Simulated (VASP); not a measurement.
# CoF (P1) in VASP: single point with PBE

Aim: the single point of CoF with PBE.

Program: VASP 6.6.1. These are calculated values, not measurements. Logs are shortened: lines on timing, memory, paths and dates and some standing lists are left out, and cuts for length are marked.

### Step 1. The cell of the first run

The typed cell holds 2 atoms: a = 2.514 Å, b = 2.346 Å, c = 3.962 Å, α = 90.26°, β = 94.88°, γ = 121.64°.

### Step 2. Single point, PBE

Contents of INCAR:

```
SYSTEM = CoF
ALGO     = Normal         ! electronic algorithm
EDIFF    = 1E-6           ! SCF threshold, eV
ENCUT    = 600            ! plane-wave cutoff, eV
GGA      = PE             ! functional
GGA_COMPAT= .False.      
ISIF     = 2              ! what is computed and relaxed
ISMEAR   = -1             ! smearing method
LASPH    = .True.         ! aspherical terms in the spheres
LCHARG   = .True.         ! write CHGCAR
LELF     = .True.         ! ELF
LREAL    = .False.        ! projectors in reciprocal space
LVHAR    = .True.       
LWAVE    = .False.        ! write WAVECAR
NBANDS   = 15             ! bands
NELM     = 120            ! most SCF steps
PREC     = Accurate       ! precision mode
SIGMA    = 0.15           ! smearing width, eV
```

Contents of KPOINTS:

```
Automatic mesh
0
Gamma
  4 4 2
  0.5 0.5 0.5
```

Contents of POSCAR:

```
CoF
1.0
   -0.6074985024      0.8747443158      2.2768542437
    2.2239892674     -0.4599058957     -0.5887890002
    0.2784508124      3.5808732713     -1.6732124808
Co F
1 1
Direct
    0.6561150000      0.9495800000      0.2911730000
    0.8912180000      1.4534070000      0.6786520000
```

Potentials or basis: VASP PAW PBE potentials, release 64 (Co, F).

On the command line:

```
cat potpaw_PBE.64/Co/POTCAR potpaw_PBE.64/F/POTCAR > POTCAR
mpirun -np 1 vasp_std > vasp.out
```

OUTCAR:

```text
SYSTEM = CoF
   EDIFF = 1E-6
   ENCUT = 600
   GGA = PE
   ISIF = 2
   ISMEAR = -1
   LASPH = .True.
   LREAL = .False.
   NELM = 120
   PREC = Accurate

 ion  position               nearest neighbor table
   1  0.656  0.950  0.291-   2 1.79   2 2.16   2 2.36
   2  0.891  0.453  0.679-   1 1.79   1 2.16   1 2.36

  LATTYP: Found a triclinic cell.
 ALAT       =     3.9949626050
 B/A-ratio  =     1.8902494718
 C/A-ratio  =     2.4551028002
 COS(alpha) =     0.0035572519
 COS(beta)  =     0.5617714299
 COS(gamma) =     0.8265782371

  Lattice vectors:

 A1 = (  -3.8404800324,   0.0450674756,  -1.0992762433)
 A2 = (  -5.1785199850,   3.2111023268,  -4.4605539676)
 A3 = (  -6.6213709246,  -6.6567731713,   2.8359377185)

Analysis of symmetry for initial positions (statically):
=====================================================================
 Subroutine PRICEL returns:
 Original cell was already a primitive cell.

 Routine SETGRP: Setting up the symmetry group for a
 triclinic supercell.

 Subroutine GETGRP returns: Found  1 space group operations
 (whereof  1 operations were pure point group operations)
 out of a pool of  2 trial point group operations.

The static configuration has the point symmetry C_1 .

Analysis of symmetry for dynamics (positions and initial velocities):
=====================================================================
 Subroutine PRICEL returns:
 Original cell was already a primitive cell.

 Routine SETGRP: Setting up the symmetry group for a
 triclinic supercell.

 Subroutine GETGRP returns: Found  1 space group operations
 (whereof  1 operations were pure point group operations)
 out of a pool of  2 trial point group operations.

The dynamic configuration has the point symmetry C_1 .

 Subroutine INISYM returns: Found  1 space group operations
 (whereof  1 operations are pure point group operations),
 and found     1 'primitive' translations

----------------------------------------------------------------------------------------

                                     Primitive cell

  volume of cell :      19.7874

  direct lattice vectors                    reciprocal lattice vectors
    -0.607498502  0.874744316  2.276854244     0.145440888  0.179773759  0.408940998
     2.223989267 -0.459905896 -0.588789000     0.486003858  0.019329568  0.122246818
     0.278450812  3.580873271 -1.673212481     0.026890773  0.237828497 -0.084196440

  length of vectors
     2.513622345  2.346127486  3.962300878     0.469791865  0.501515370  0.253721399

  position of ions in fractional coordinates (direct lattice)
     0.656115000  0.949580000  0.291173000
     0.891218000  0.453407000  0.678652000

  ion indices of the primitive-cell ions
   primitive index   ion index
                 1           1
                 2           2

----------------------------------------------------------------------------------------

 KPOINTS: Automatic mesh

Automatic generation of k-mesh.
 Grid dimensions read from file:
 generate k-points for:    4    4    2

 Generating k-lattice:

  Cartesian coordinates                     Fractional coordinates (reciprocal lattice)
     0.036360222  0.044943440  0.102235250     0.250000000  0.000000000  0.000000000
     0.121500964  0.004832392  0.030561704     0.000000000  0.250000000 -0.000000000
     0.013445386  0.118914249 -0.042098220     0.000000000  0.000000000  0.500000000

  Length of vectors
     0.117447966  0.125378843  0.126860699

  Shift w.r.t. Gamma in fractional coordinates (k-lattice)
     0.500000000  0.500000000  0.500000000

 Subroutine IBZKPT returns following result:
 ===========================================

 Found     16 irreducible k-points:

 Following reciprocal coordinates:
            Coordinates               Weight
  0.125000  0.125000  0.250000      2.000000
  0.375000  0.125000  0.250000      2.000000
 -0.375000  0.125000  0.250000      2.000000
 -0.125000  0.125000  0.250000      2.000000
  0.125000  0.375000  0.250000      2.000000
  0.375000  0.375000  0.250000      2.000000
[... 8 lines left out ...]
 -0.375000 -0.125000  0.250000      2.000000
 -0.125000 -0.125000  0.250000      2.000000
   k-points           NKPTS =     16   k-points in BZ     NKDIM =     16   number of bands    NBANDS=     15
   number of dos      NEDOS =    301   number of ions     NIONS =      2
   total plane-waves  NPLWV =  12800
   dimension x,y,z NGX =    20 NGY =   20 NGZ =   32
   dimension x,y,z NGXF=    40 NGYF=   40 NGZF=   64
   ions per type =               1   1
   NGX,Y,Z   is equivalent  to a cutoff of  13.23, 14.17, 13.43 a.u.
   NGXF,Y,Z  is equivalent  to a cutoff of  26.46, 28.34, 26.85 a.u.
 SYSTEM =  CoF
   PREC   = accura    normal or accurate (medium, high low for compatibility)
   ISTART =      0    job   : 0-new  1-cont  2-samecut
   ICHARG =      2    charge: 1-file 2-atom 10-const
   ISPIN  =      1    spin polarized calculation?
   LNONCOLLINEAR =      F non collinear calculations
   LSORBIT =      F    spin-orbit coupling
   LASPH  =      T    aspherical Exc in radial PAW
   ENCUT  =  600.0 eV  44.10 Ry    6.64 a.u.   5.02  4.69  7.91*2*pi/ulx,y,z
   NELM   =    120;   NELMIN=  2; NELMDL= -5     # of ELM steps
   EDIFF  = 0.1E-05   stopping-criterion for ELM
   LREAL  =      F    real-space projection
   EDIFFG = 0.1E-04   stopping-criterion for IOM
   NSW    =      0    number of steps for IOM
   IBRION =     -1    ionic relax: 0-MD 1-quasi-New 2-CG
   NFREE  =      0    steps in history (QN), initial steepest desc. (CG)
   ISIF   =      2    stress and relaxation
   ISYM   =      2    0-nonsym 1-usesym 2-fastsym
   POTIM  = 0.5000    time-step for ionic-motion
   TEBEG  =    0.0;   TEEND  =   0.0 temperature during run
   PSTRESS=    0.0 pullay stress
   NELECT =      16.0000    total number of electrons
   NUPDOWN=      -1.0000    fix difference up-down
   EMIN   =  10.00;   EMAX   =-10.00  energy-range for DOS
   EFERMI =   0.00;   METHOD = LEGACY
   ISMEAR =    -1;   SIGMA  =   0.15  broadening in eV -4-tet -1-fermi 0-gaus
   EFERMI_NEDOS =   21; number of points for ismear=-14 and -15
   IALGO  =     38    algorithm
   IMIX   =      4    mixing-type and parameters
     AMIX     =   0.40;   BMIX     =  1.00
     AMIX_MAG =   1.60;   BMIX_MAG =  1.00
  volume/ion in A,a.u.               =       9.89        66.77
  Fermi-wavevector in a.u.,A,eV,Ry     =   1.525171  2.882155 31.649137  2.326146
  Thomas-Fermi vector in A             =   2.633378
   LORBIT       =      0    0 simple, 1 ext, 2 COOP (PROOUT), +10 PAW based schemes
   GGA     = PE    functional components
   LHFCALC =     F    Hartree Fock is set to
   AEXX    =    0.0000 exact exchange contribution
   IVDW    =     0    specifies the selected vdW correction
   LEPSILON=     F    determine dielectric tensor
   LRPA    =     F    only Hartree local field effects (RPA)
 non-spin polarized calculation
  energy-cutoff  :      600.00
  volume of cell :       19.79
 maximum number of plane-waves:       671
   NGX =  9   NGY =  9   NGZ = 15

 number of electron      16.0000005 magnetization

 Free energy of the ion-electron system (eV)
  ---------------------------------------------------
  ext. energy  EPLUGINS =         0.00000000
  ---------------------------------------------------
  free energy    TOTEN  =        -9.07416842 eV

  energy without entropy =       -8.79235281  energy(sigma->0) =       -8.93326062

 E-fermi :   6.2219     XC(G=0): -12.0891

 val. band max:        6.2123951546   @ k =  -0.1250  -0.1250   0.2500
 cond. band min:       6.2407387510   @ k =  -0.1250  -0.3750   0.2500
 fundamental gap:      0.0283435965
 Fermi energy:         6.2219186369

 k-point     1 :       0.1250    0.1250    0.2500
  band No.  band energies     occupation
      1     -17.8000      2.00000
      2      -0.9575      2.00000
      3       1.2360      2.00000
      4       2.3766      2.00000
      5       3.6704      2.00000
      6       4.3583      1.99999
      7       5.4667      1.98707
      8       5.6903      1.94382
      9       6.0151      1.59764
     10       8.2609      0.00000
     11      16.0471      0.00000
     12      24.3081      0.00000
     13      25.4724      0.00000
     14      28.6535      0.00000
     15      30.7378      0.00000

 k-point     2 :       0.3750    0.1250    0.2500
  band No.  band energies     occupation
      1     -17.0716      2.00000
      2      -0.8646      2.00000
      3       0.0361      2.00000
      4       1.7745      2.00000
      5       3.7009      2.00000
      6       4.7855      1.99986
      7       5.7994      1.88717
      8       5.9978      1.63343
      9       6.8367      0.03264
     10      10.5313      0.00000
     11      15.7808      0.00000
     12      20.1459      0.00000
     13      23.3994      0.00000
     14      25.2930      0.00000
     15      28.4320      0.00000

 k-point     3 :      -0.3750    0.1250    0.2500
  band No.  band energies     occupation
      1     -17.4670      2.00000
      2      -0.2133      2.00000
      3       0.2360      2.00000
      4       1.9408      2.00000
      5       3.5852      2.00000
      6       4.5332      1.99997
      7       5.2933      1.99591
      8       6.0909      1.41089
      9       6.5308      0.22623
     10       8.5824      0.00000
     11      17.3077      0.00000
     12      21.5095      0.00000
     13      24.3224      0.00000
     14      26.5721      0.00000
     15      27.1139      0.00000
[... 199 lines left out ...]
 k-point    15 :      -0.3750   -0.1250    0.2500
  band No.  band energies     occupation
      1     -17.0766      2.00000
      2      -0.8633      2.00000
      3       0.1165      2.00000
      4       1.8599      2.00000
      5       3.5567      2.00000
      6       4.7671      1.99988
      7       5.6663      1.95194
      8       6.1768      1.14930
      9       6.7325      0.06434
     10      10.7432      0.00000
     11      15.0746      0.00000
     12      21.3280      0.00000
     13      23.0380      0.00000
     14      24.6398      0.00000
     15      28.2126      0.00000

 k-point    16 :      -0.1250   -0.1250    0.2500
  band No.  band energies     occupation
      1     -17.8166      2.00000
      2      -0.6828      2.00000
      3       1.2702      2.00000
      4       2.4785      2.00000
      5       3.4212      2.00000
      6       4.3958      1.99999
      7       5.3729      1.99306
      8       5.5569      1.97653
      9       6.2124      1.03173
     10       7.7240      0.00009
     11      16.6385      0.00000
     12      23.3783      0.00000
     13      26.1663      0.00000
     14      28.4140      0.00000
     15      29.9604      0.00000

------------------------ aborting loop because EDIFF is reached ----------------------------------------

  FORCE on cell =-STRESS in cart. coord.  units (eV):
  Direction    XX          YY          ZZ          XY          YZ          ZX
  --------------------------------------------------------------------------------------
  -------------------------------------------------------------------------------------
  Total        4.3636996      1.1546542      2.3086309      0.1360874      0.1836156     -0.2386140
  in kB      353.3266426     93.4917932    186.9287260     11.0189301     14.8672642    -19.3204614
  external PRESSURE =     211.2490539 kB  Pullay stress =       0.0000000 kB

 VOLUME and BASIS-vectors are now :
 -----------------------------------------------------------------------------
  energy-cutoff  :      600.00
  volume of cell :       19.79
      direct lattice vectors                 reciprocal lattice vectors
    -0.607498502  0.874744316  2.276854244     0.145440888  0.179773759  0.408940998
     2.223989267 -0.459905896 -0.588789000     0.486003858  0.019329568  0.122246818
     0.278450812  3.580873271 -1.673212481     0.026890773  0.237828497 -0.084196440

 POSITION                                       TOTAL-FORCE (eV/Angst)
 -----------------------------------------------------------------------------------
      1.79434      1.17987      0.44758        -0.317166     -1.153778      0.563706
      0.65593      3.00123      0.62668         0.317166      1.153778     -0.563706
 -----------------------------------------------------------------------------------
    total drift:                               -0.000133     -0.000128      0.000512

  FREE ENERGIE OF THE ION-ELECTRON SYSTEM (eV)
  ---------------------------------------------------
  free  energy   TOTEN  =        -9.0741684202 eV

  energy  without entropy=       -8.7923528141  energy(sigma->0) =       -8.93326062
```

It took 15 s on 1 thread of Intel Xeon 8259CL, shared host; peak memory 0.14 GiB.

What came out:

```
Free energy            : -9.0742 eV
Pressure               : 21.1 GPa
Largest force          : 1.323 eV/Å
Band gap on the k mesh : zero (band 8 reaches 6.27 eV, above the bottom of band 9 at 6.02 eV)
```

Forces in eV/Å, atoms in the order of the input:
```
Co  -0.317 -1.154  0.564
F    0.317  1.154 -0.564
```

Caveat: the k points lie up to 0.80 Å⁻¹ apart; the run has no spin polarisation; semilocal functionals often make such compounds metallic where correlation or magnetic order opens a gap, which also shifts bond lengths; forces of over 1 eV/Å act on the atoms, so gaps and moduli don't describe the material at rest.
